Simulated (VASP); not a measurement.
Input of a VASP 6.6.1 run:

Contents of INCAR:

```
SYSTEM = ZrSi2
ALGO = Normal
EDIFF = 1E-6
ENCUT = 520
GGA = PS
ISIF = 2
ISMEAR = 0
LASPH = .TRUE.
LCHARG = .FALSE.
LREAL = .FALSE.
LWAVE = .FALSE.
NBANDS = 29
NELM = 60
PREC = Accurate
SIGMA = 0.1
```

File KPOINTS:

```
k-points
0
G
  10 10 10
  0 0 0
```

Contents of POSCAR:

```
ZrSi2
1.0
    1.8335772033     -7.2585163402      0.0000000000
    1.8335772033      7.2585163402      0.0000000000
    0.0000000000      0.0000000000      3.6491777374
Zr Si
2 4
Direct
    0.8953828703      0.1046171297      0.7500000000
    0.1046171297      0.8953828703      0.2500000000
    0.5541637129      0.4458362871      0.7500000000
    0.4458362871      0.5541637129      0.2500000000
    0.2502459236      0.7497540764      0.7500000000
    0.7497540764      0.2502459236      0.2500000000
```

Potentials or basis: VASP PAW PBE potentials, release 64 (Zr_sv, Si).

Command:

```console
$ cat potpaw_PBE.64/Zr_sv/POTCAR potpaw_PBE.64/Si/POTCAR > POTCAR
$ mpirun -np 1 vasp_std > vasp.out
```

Q: What does it give for the largest force?

A: 0.008 eV/Å.

Q: What does it give for the band gap on the k mesh?

A: Zero (bands 20 and 21 overlap by 1.00 eV).

Q: What does it give for the pressure?

A: 1.2 GPa.

Forces in eV/Å, atoms in the order of the input:
```
Zr   0.000 -0.001  0.000
Zr   0.000  0.001  0.000
Si   0.000  0.008  0.000
Si   0.000 -0.008  0.000
Si   0.000  0.001  0.000
Si   0.000 -0.001  0.000
```

Caveat: the PAW data sets were made with another functional, which shifts forces and pressure a little.

The PBEsol single point behind this (6 atoms in its input) took 12 min of wall time on one MPI rank of Intel Xeon Platinum 8488C (Sapphire Rapids). The host was shared, so the time is rough.
